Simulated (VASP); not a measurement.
# Al12Pt in VASP: settings compared

Al12Pt is run at these levels: LDA, r2SCAN; tasks: relaxation of the atoms, single point.

Program: VASP 6.6.1. These are calculated values, not measurements. Logs are shortened: lines on timing, memory, paths and dates and some standing lists are left out, and cuts for length are marked.

## Step 1: The cell of the first run

The cell holds a slab with vacuum, 13 atoms: a = 5.634 Å, b = 5.634 Å, c = 20.032 Å, α = 90.00°, β = 90.00°, γ = 120.00°.

## Step 2: Relaxation of the atoms, LDA

The input, INCAR:

```
ALGO = Fast
DIPOL = 0.5 0.5 0.329
EDIFF = 1E-7
EDIFFG = -0.025
ENCUT = 520
IBRION = 2
IDIPOL = 3
ISIF = 2
ISMEAR = 0
KPAR = 4
LASPH = True
LCHARG = False
LDIPOL = True
LREAL = False
LWAVE = False
NELM = 80
NSW = 36
PREC = Accurate
SIGMA = 0.1
```

The input, KPOINTS:

```
k-points
0
Gamma
  6 6 1
```

The input, POSCAR:

```
Al12Pt
1.0
    5.6343731020      0.0000000000      0.0000000000
   -2.8171865510      4.8795102407      0.0000000000
    0.0000000000      0.0000000000     20.0320257113
Al Pt
12 1
Selective dynamics
Direct
    0.3333333333      0.1666666667      0.1996802549  F F F
    0.3333333333      0.6666666667      0.1996802549  F F F
    0.8333333333      0.1666666667      0.1996802549  F F F
    0.8333333333      0.6666666667      0.1996802549  F F F
    0.1666666667      0.3333333333      0.3128118626  F F F
    0.1666666667      0.8333333333      0.3128118626  F F F
    0.6666666667      0.3333333333      0.3128118626  F F F
    0.6666666667      0.8333333333      0.3128118626  F F F
    0.0000000000      0.0000000000      0.4259192672  F F F
    0.0000000000      0.5000000000      0.4259192672  F F F
    0.5000000000      0.0000000000      0.4259192672  F F F
    0.5000000000      0.5000000000      0.4259192672  F F F
    0.1666666667      0.0833333333      0.5238210288  F F T
```

Potentials or basis: VASP PAW LDA potentials, release 64 (Al, Pt).

On the command line:

```sh
cat potpaw_LDA.64/Al/POTCAR potpaw_LDA.64/Pt/POTCAR > POTCAR
mpirun -np 4 vasp_std > vasp.out
```

OUTCAR:

```text
EDIFF = 1E-7
   EDIFFG = -0.025
   ENCUT = 520
   IBRION = 2
   ISIF = 2
   ISMEAR = 0
   LASPH = True
   LREAL = False
   NELM = 80
   NSW = 36
   PREC = Accurate

 ion  position               nearest neighbor table
   1  0.333  0.167  0.200-   5 2.79   6 2.79   7 2.79   4 2.82   2 2.82   2 2.82   4 2.82   3 2.82
                             3 2.82
   2  0.333  0.667  0.200-   6 2.79   5 2.79   8 2.79   3 2.82   1 2.82   1 2.82   3 2.82   4 2.82
                             4 2.82
   3  0.833  0.167  0.200-   7 2.79   8 2.79   5 2.79   4 2.82   2 2.82   4 2.82   2 2.82   1 2.82
                             1 2.82
   4  0.833  0.667  0.200-   8 2.79   7 2.79   6 2.79   3 2.82   1 2.82   3 2.82   1 2.82   2 2.82
                             2 2.82
   5  0.167  0.333  0.313-   9 2.79  12 2.79  10 2.79   1 2.79   2 2.79   3 2.79   8 2.82   6 2.82
                             6 2.82   8 2.82   7 2.82   7 2.82
   6  0.167  0.833  0.313-  10 2.79  11 2.79   9 2.79   2 2.79   1 2.79   4 2.79   7 2.82   5 2.82
                             5 2.82   7 2.82   8 2.82   8 2.82
   7  0.667  0.333  0.313-  11 2.79  10 2.79  12 2.79   3 2.79   4 2.79   1 2.79   8 2.82   6 2.82
                             8 2.82   6 2.82   5 2.82   5 2.82
   8  0.667  0.833  0.313-  12 2.79   9 2.79  11 2.79   4 2.79   3 2.79   2 2.79   7 2.82   5 2.82
                             7 2.82   5 2.82   6 2.82   6 2.82
   9  0.000  0.000  0.426-  13 2.12   5 2.79   8 2.79   6 2.79  12 2.82  10 2.82  10 2.82  12 2.82
                            11 2.82  11 2.82
  10  0.000  0.500  0.426-   6 2.79   7 2.79   5 2.79   9 2.82  11 2.82   9 2.82  11 2.82  12 2.82
                            12 2.82
  11  0.500  0.000  0.426-   7 2.79   6 2.79   8 2.79  10 2.82  12 2.82  12 2.82  10 2.82   9 2.82
                             9 2.82  13 2.91
  12  0.500  0.500  0.426-   8 2.79   5 2.79   7 2.79   9 2.82  11 2.82  11 2.82   9 2.82  10 2.82
                            10 2.82  13 2.91
  13  0.167  0.083  0.524-   9 2.12  11 2.91  12 2.91

  LATTYP: Found a hexagonal cell.
 ALAT       =     5.6343731020
 C/A-ratio  =     3.5553246739

  Lattice vectors:

 A1 = (   5.6343731020,   0.0000000000,   0.0000000000)
 A2 = (  -2.8171865510,   4.8795102407,   0.0000000000)
 A3 = (   0.0000000000,   0.0000000000,  20.0320257113)

Analysis of symmetry for initial positions (statically):
=====================================================================
 Subroutine PRICEL returns:
 Original cell was already a primitive cell.

 Routine SETGRP: Setting up the symmetry group for a
 hexagonal supercell.

 Subroutine GETGRP returns: Found  2 space group operations
 (whereof  2 operations were pure point group operations)
 out of a pool of 24 trial point group operations.

The static configuration has the point symmetry C_1h.

Analysis of symmetry for dynamics (positions and initial velocities):
=====================================================================
 Subroutine PRICEL returns:
 Original cell was already a primitive cell.

 Routine SETGRP: Setting up the symmetry group for a
 hexagonal supercell.

 Subroutine GETGRP returns: Found  2 space group operations
 (whereof  2 operations were pure point group operations)
 out of a pool of 24 trial point group operations.

The dynamic configuration has the point symmetry C_1h.

Analysis of constrained symmetry for selective dynamics:
=====================================================================
 Subroutine PRICEL returns:
 Original cell was already a primitive cell.

 Routine SETGRP: Setting up the symmetry group for a
 hexagonal supercell.

 Subroutine GETGRP returns: Found  2 space group operations
 (whereof  2 operations were pure point group operations)
 out of a pool of 24 trial point group operations.

The constrained configuration has the point symmetry C_1h.

 Subroutine INISYM returns: Found  2 space group operations
 (whereof  2 operations are pure point group operations),
 and found     1 'primitive' translations

----------------------------------------------------------------------------------------

                                     Primitive cell

  volume of cell :     550.7401

  direct lattice vectors                    reciprocal lattice vectors
     5.634373102  0.000000000  0.000000000     0.177482034  0.102469300  0.000000000
[... 59 lines left out ...]
 ===========================================

 Found     13 irreducible k-points:

 Following reciprocal coordinates:
            Coordinates               Weight
  0.000000  0.000000  0.000000      1.000000
  0.166667 -0.000000  0.000000      2.000000
  0.000000  0.166667  0.000000      4.000000
  0.333333  0.000000  0.000000      2.000000
  0.000000  0.333333  0.000000      4.000000
  0.500000 -0.000000  0.000000      1.000000
  0.000000  0.500000  0.000000      2.000000
  0.166667  0.166667  0.000000      4.000000
 -0.166667  0.333333  0.000000      2.000000
  0.333333  0.166667  0.000000      4.000000
 -0.166667  0.500000  0.000000      4.000000
  0.500000  0.333333  0.000000      4.000000
  0.333333  0.333333  0.000000      2.000000
   k-points           NKPTS =     13   k-points in BZ     NKDIM =     13   number of bands    NBANDS=     30
   number of dos      NEDOS =    301   number of ions     NIONS =     13
   total plane-waves  NPLWV = 264600
   dimension x,y,z NGX =    42 NGY =   42 NGZ =  150
   dimension x,y,z NGXF=    84 NGYF=   84 NGZF=  300
   ions per type =              12   1
   NGX,Y,Z   is equivalent  to a cutoff of  12.39, 12.39, 12.45 a.u.
   NGXF,Y,Z  is equivalent  to a cutoff of  24.78, 24.78, 24.90 a.u.
 SYSTEM =  unknown system
   PREC   = accura    normal or accurate (medium, high low for compatibility)
   ISTART =      0    job   : 0-new  1-cont  2-samecut
   ICHARG =      2    charge: 1-file 2-atom 10-const
   ISPIN  =      1    spin polarized calculation?
   LNONCOLLINEAR =      F non collinear calculations
   LSORBIT =      F    spin-orbit coupling
   LASPH  =      T    aspherical Exc in radial PAW
   ENCUT  =  520.0 eV  38.22 Ry    6.18 a.u.  10.48 10.48 37.25*2*pi/ulx,y,z
   NELM   =     80;   NELMIN=  2; NELMDL= -5     # of ELM steps
   EDIFF  = 0.1E-06   stopping-criterion for ELM
   LREAL  =      F    real-space projection
   EDIFFG = -.3E-01   stopping-criterion for IOM
   NSW    =     36    number of steps for IOM
   IBRION =      2    ionic relax: 0-MD 1-quasi-New 2-CG
   NFREE  =      1    steps in history (QN), initial steepest desc. (CG)
   ISIF   =      2    stress and relaxation
   ISYM   =      2    0-nonsym 1-usesym 2-fastsym
   POTIM  = 0.5000    time-step for ionic-motion
   TEBEG  =    0.0;   TEEND  =   0.0 temperature during run
   PSTRESS=    0.0 pullay stress
   NELECT =      46.0000    total number of electrons
   NUPDOWN=      -1.0000    fix difference up-down
   EMIN   =  10.00;   EMAX   =-10.00  energy-range for DOS
   EFERMI =   0.00;   METHOD = LEGACY
   ISMEAR =     0;   SIGMA  =   0.10  broadening in eV -4-tet -1-fermi 0-gaus
   EFERMI_NEDOS =   21; number of points for ismear=-14 and -15
   IALGO  =     68    algorithm
   IMIX   =      4    mixing-type and parameters
     AMIX     =   0.40;   BMIX     =  1.00
     AMIX_MAG =   1.60;   BMIX_MAG =  1.00
  volume/ion in A,a.u.               =      42.36       285.89
  Fermi-wavevector in a.u.,A,eV,Ry     =   0.715614  1.352313  6.967580  0.512103
  Thomas-Fermi vector in A             =   1.803820
   LORBIT       =      0    0 simple, 1 ext, 2 COOP (PROOUT), +10 PAW based schemes
   GGA     = CA    functional components
   LHFCALC =     F    Hartree Fock is set to
   AEXX    =    0.0000 exact exchange contribution
   IVDW    =     0    specifies the selected vdW correction
   LEPSILON=     F    determine dielectric tensor
   LRPA    =     F    only Hartree local field effects (RPA)
 conjugate gradient relaxation of ions
 non-spin polarized calculation
 RMM-DIIS sequential band-by-band and
 Gauss-broadening in eV      SIGMA  =   0.10
  energy-cutoff  :      520.00
  volume of cell :      550.74
 maximum number of plane-waves:     14919
 NGX is ok and might be reduce to    42

 dipolmoment           0.000000      0.000000     -0.009344 electrons x Angstroem

--------------------------------------- Ionic step        1  -------------------------------------------

 number of electron      45.9999999 magnetization

 Free energy of the ion-electron system (eV)
  ---------------------------------------------------
  ext. energy  EPLUGINS =         0.00000000
  ---------------------------------------------------
  free energy    TOTEN  =       -53.03033618 eV

  energy without entropy =      -53.01641153  energy(sigma->0) =      -53.02337386

------------------------ aborting loop because EDIFF is reached ----------------------------------------

  FORCE on cell =-STRESS in cart. coord.  units (eV):
  Direction    XX          YY          ZZ          XY          YZ          ZX
  --------------------------------------------------------------------------------------
  -------------------------------------------------------------------------------------
  Total       -3.3442709     -3.8193667      1.2519731      0.4114450      2.1674949      3.7542113
  in kB       -9.7289355    -11.1110534      3.6421588      1.1969492      6.3055353     10.9215075
  external PRESSURE =      -5.7326100 kB  Pullay stress =       0.0000000 kB
[... 81 lines left out ...]
--------------------------------------- Ionic step        3  -------------------------------------------

 number of electron      45.9999998 magnetization

 dipolmoment           0.000000      0.000000      0.077401 electrons x Angstroem

 Free energy of the ion-electron system (eV)
  ---------------------------------------------------
  ext. energy  EPLUGINS =         0.00000000
  ---------------------------------------------------
  free energy    TOTEN  =       -53.03309149 eV

  energy without entropy =      -53.01924258  energy(sigma->0) =      -53.02616703

 E-fermi :   0.3349     XC(G=0):  -5.0494

 val. band max:        0.2930641852   @ k =   0.3333   0.0000   0.0000
 cond. band min:       0.4069291145   @ k =   0.0000   0.0000   0.0000
 fundamental gap:      0.1138649292
 Fermi energy:         0.3348899268

 k-point     1 :       0.0000    0.0000    0.0000
  band No.  band energies     occupation
      1     -10.5011      2.00000
      2      -8.7901      2.00000
      3      -6.1603      2.00000
      4      -4.6263      2.00000
      5      -4.5534      2.00000
      6      -4.5221      2.00000
[... 418 lines left out ...]
     29       2.6325      0.00000
     30       3.0417      0.00000

------------------------ aborting loop because EDIFF is reached ----------------------------------------

 vacuum level on the upper side and lower side of the slab       (xc-potential included)         0.111        -0.365

  FORCE on cell =-STRESS in cart. coord.  units (eV):
  Direction    XX          YY          ZZ          XY          YZ          ZX
  --------------------------------------------------------------------------------------
  -------------------------------------------------------------------------------------
  Total       -3.4474656     -3.8710574      0.6354755      0.3668413      2.0447629      3.5416332
  in kB      -10.0291428    -11.2614287      1.8486841      1.0671909      5.9484913     10.3030892
  external PRESSURE =      -6.4806292 kB  Pullay stress =       0.0000000 kB
[... 28 lines left out ...]
  FREE ENERGIE OF THE ION-ELECTRON SYSTEM (eV)
  ---------------------------------------------------
  free  energy   TOTEN  =       -53.0330914881 eV

  energy  without entropy=      -53.0192425788  energy(sigma->0) =      -53.02616703

 reached required accuracy - stopping structural energy minimisation

 vacuum level on the upper side and lower side of the slab         4.933         4.443
```

Wall time 3.8 min (4 MPI ranks of Oxide Virtual Turin-like, shared host); peak memory 0.53 GiB.

What came out:

| Property | Result |
| --- | --- |
| Free energy | -53.0331 eV |
| Energy gained by relaxing | 0.2 meV/atom |
| Ionic steps | 3 |
| Band gap on the k mesh | zero (bands 23 and 24 overlap by 0.83 eV) |

Step by step:
| step | energy change (eV) | largest force on free atoms (eV/Å) | pressure (GPa) |
| --- | --- | --- | --- |
| 1 | 0.0000 | 0.3252 | -0.57 |
| 2 | -0.0027 | 0.0266 | -0.64 |
| 3 | -0.0028 | 0.0006 | -0.65 |

Final structure:
```xyz
13
Lattice="5.6344 0.0000 0.0000 -2.8172 4.8795 0.0000 0.0000 0.0000 20.0320" Properties=species:S:1:pos:R:3 pbc="T T T"
Al    1.4086    0.8133    4.0000
Al    0.0000    3.2530    4.0000
Al    4.2258    0.8133    4.0000
Al    2.8172    3.2530    4.0000
Al    0.0000    1.6265    6.2663
Al   -1.4086    4.0663    6.2663
Al    2.8172    1.6265    6.2663
Al    1.4086    4.0663    6.2663
Al    0.0000    0.0000    8.5320
Al   -1.4086    2.4398    8.5320
Al    2.8172    0.0000    8.5320
Al    1.4086    2.4398    8.5320
Pt    0.7043    0.4066   10.5103
```

Caveat: spin-orbit coupling is left out, which moves the levels of the heavy elements.

## Step 3: Single point, r2SCAN

The input, POSCAR:

```
Al12Pt
1.0
    5.6343731020      0.0000000000      0.0000000000
   -2.8171865510      4.8795102407      0.0000000000
    0.0000000000      0.0000000000     20.0320257113
Al Pt
12 1
Direct
    0.3333333333      0.1666666666      0.1996802549
    0.3333333333      0.6666666666      0.1996802549
    0.8333333333      0.1666666667      0.1996802549
    0.8333333333      0.6666666667      0.1996802549
    0.1666666667      0.3333333334      0.3128118626
    0.1666666667      0.8333333333      0.3128118626
    0.6666666667      0.3333333333      0.3128118626
    0.6666666667      0.8333333333      0.3128118626
    0.0000000000      0.0000000000      0.4259192672
    0.0000000000      0.5000000000      0.4259192672
    0.5000000000      0.0000000000      0.4259192672
    0.5000000000      0.5000000000      0.4259192672
    0.0000000000      0.2500000000      0.5142556590
```

The input, INCAR.step1:

```
SYSTEM = Al12Pt
PREC = Accurate
ENCUT = 440
ISMEAR = 0
SIGMA = 0.1
LREAL = .False.
LASPH = .True.
NELM = 120
LDIPOL = .True.
IDIPOL = 3
DIPOL = 0.5 0.5 0.328
NBANDS = 35
GGA = PE
ALGO = Normal
EDIFF = 1E-5
LWAVE = .True.
LCHARG = .False.
GGA_COMPAT = .False.
NELMDL = -8
```

The input, INCAR.step2:

```
SYSTEM = Al12Pt
PREC = Accurate
ENCUT = 440
EDIFF = 1E-6
ISMEAR = 0
SIGMA = 0.1
LREAL = .False.
LASPH = .True.
NELM = 120
ALGO = Normal
ISIF = 2
LWAVE = .False.
LCHARG = .False.
LDIPOL = .True.
IDIPOL = 3
DIPOL = 0.5 0.5 0.328
METAGGA = R2SCAN
LMIXTAU = .True.
NBANDS = 35
ISTART = 1
GGA_COMPAT = .False.
```

The input, KPOINTS:

```
regular mesh
0
Gamma
  6 6 1
  0 0 0
```

Potentials or basis: VASP PAW PBE potentials, release 64 (Al, Pt).

On the command line:

```sh
cat potpaw_PBE.64/Al/POTCAR potpaw_PBE.64/Pt/POTCAR > POTCAR
cp INCAR.step1 INCAR
mpirun -np 1 vasp_std > vasp.out
cp INCAR.step2 INCAR
mpirun -np 1 vasp_std > vasp.out
```

It took 52 min on 1 thread of Oxide Virtual Turin-like, shared host; peak memory 0.61 GiB.

Results (log left out):

- Free energy: -129.1082 eV
- Largest force: 1.276 eV/Å
- Band gap on the k mesh: zero (bands 23 and 24 overlap by 0.80 eV)

Forces on the atoms (eV/Å):
```
Al   0.065 -0.005 -0.108
Al   0.028  0.059 -0.108
Al  -0.082 -0.048 -0.008
Al  -0.015 -0.009 -0.175
Al   0.034  0.020  0.131
Al   0.006  0.003 -0.058
Al  -0.009 -0.003  0.069
Al  -0.007 -0.006  0.069
Al   0.594 -0.990 -0.543
Al  -0.561  1.010 -0.543
Al   0.184  0.106  0.388
Al  -0.208 -0.120  0.383
Pt  -0.030 -0.017  0.503
```

Levels at points of the mesh, in eV from the Fermi level:
```csv
k point,band 21,band 22,band 23,band 24,band 25,band 26
"(0.00, 0.00, 0.00)",-2.17,-0.95,-0.24,0.00,0.11,0.14
"(0.50, 0.00, 0.00)",-0.62,-0.13,-0.06,0.44,1.07,1.13
"(0.00, 0.50, 0.00)",-0.61,-0.13,-0.11,0.44,1.04,1.15
```

Caveat: the PAW data sets were made with another functional, which shifts forces and pressure a little; spin-orbit coupling is left out, which moves the levels of the heavy elements.

The gap in the log of VASP goes by the Fermi energy; the results here count the filled bands.